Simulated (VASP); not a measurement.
A run of VASP 6.6.1:

The input POSCAR:

```
AgCl
1.0
    3.8828473035      0.0000000000      0.1796583510
    0.0000000000      3.8897916939      0.0000000000
   -0.2914318763      0.0000000000      5.4903077576
Ag Cl
2 2
Direct
    0.2489236091      0.2500000000      0.2499306711
    0.7510763909      0.7500000000      0.7500693289
    0.7491454918      0.7500000000      0.2500464312
    0.2508545082      0.2500000000      0.7499535688
```

Contents of INCAR.step1:

```
SYSTEM = AgCl
ALGO = Normal ; EDIFF = 1E-4
ENCUT = 520 ; GGA = PE
ISMEAR = -1 ; LASPH = .True.
LCHARG = .False. ; LREAL = .False.
LWAVE = .True. ; NBANDS = 26
NELM = 100 ; PREC = Accurate
SIGMA = 0.03
```

Contents of INCAR.step2:

```
SYSTEM = AgCl
ALGO = Normal ; BPARAM = 11.95
CPARAM = 0.0093 ; EDIFF = 1E-7
ENCUT = 520 ; ISIF = 2
ISMEAR = -1 ; ISTART = 1
IVDW_NL = 2 ; LASPH = .True.
LCHARG = .False. ; LMIXTAU = .True.
LREAL = .False. ; LUSE_VDW = .True.
LWAVE = .False. ; METAGGA = R2SCAN
NBANDS = 26 ; NELM = 100
PREC = Accurate ; SIGMA = 0.03
```

File KPOINTS:

```
k-points
0
Gamma
  6 6 4
  0 0 0
```

Potentials or basis: VASP PAW PBE potentials, release 64 (Ag, Cl).

Command:

```bash
$ cat potpaw_PBE.64/Ag/POTCAR potpaw_PBE.64/Cl/POTCAR > POTCAR
$ cp INCAR.step1 INCAR
$ mpirun -np 1 vasp_std > vasp.out
$ cp INCAR.step2 INCAR
$ mpirun -np 1 vasp_std > vasp.out
```

Hardware: 1 thread of Intel Xeon 8259CL (shared host).

Problem. Estimate the wall time of this run.

Solution. Run time: 12 min on 1 thread of Intel Xeon 8259CL, with other jobs on the host, peak memory 0.41 GiB. Counts: k points 56.
